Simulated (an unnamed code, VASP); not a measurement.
## InF: VASP beside the unnamed code

```
In F
1.0
     3.64429    0.00000    0.00000
    -1.82214    3.15604    0.00000
     0.00000    0.00000    8.90509
In F
2 2
Direct
  0.33333 0.66667 0.00881
  0.66667 0.33333 0.50881
  0.33333 0.66667 0.36719
  0.66667 0.33333 0.86719
```

Alike in both runs: functional PBE; k mesh 14 × 14 × 8; occupations fermi-dirac, width 0.05 eV; no spin polarisation.

The unnamed code relaxed the structure, and its values are those at the end. VASP's run is a single point on that final structure, the one shown.

|  | VASP | unnamed code |
| --- | --- | --- |
| version | VASP 6.6.1 | unnamed code |
| potentials or method | VASP PAW PBE potentials, release 64 (In_d, F) | PAW with the unnamed code's default frozen-core files, scalar-relativistic |
| plane-wave cutoff (eV) | 520 | 420 |
| valence electrons in the cell | 40 | 40 |

```csv
,VASP,unnamed code,unnamed code less VASP
pressure (GPa),-0.1,0.0,+0.08
rms of the force components (eV/Å),0.010,0.000,-0.0098
```

How long it took:

- unnamed code: 6.4 min of wall time on 1 thread (processor not recorded), started by `dft run input.yaml --threads 1 --pin off --max-ram 3072MiB --backend cpu --events-out ev --progress --plain --runs-dir out`.

Each time is that of a single run on a shared host, so it is rough. The unnamed code's time covers its whole relaxation, of 39 steps. The unnamed code was a development build.
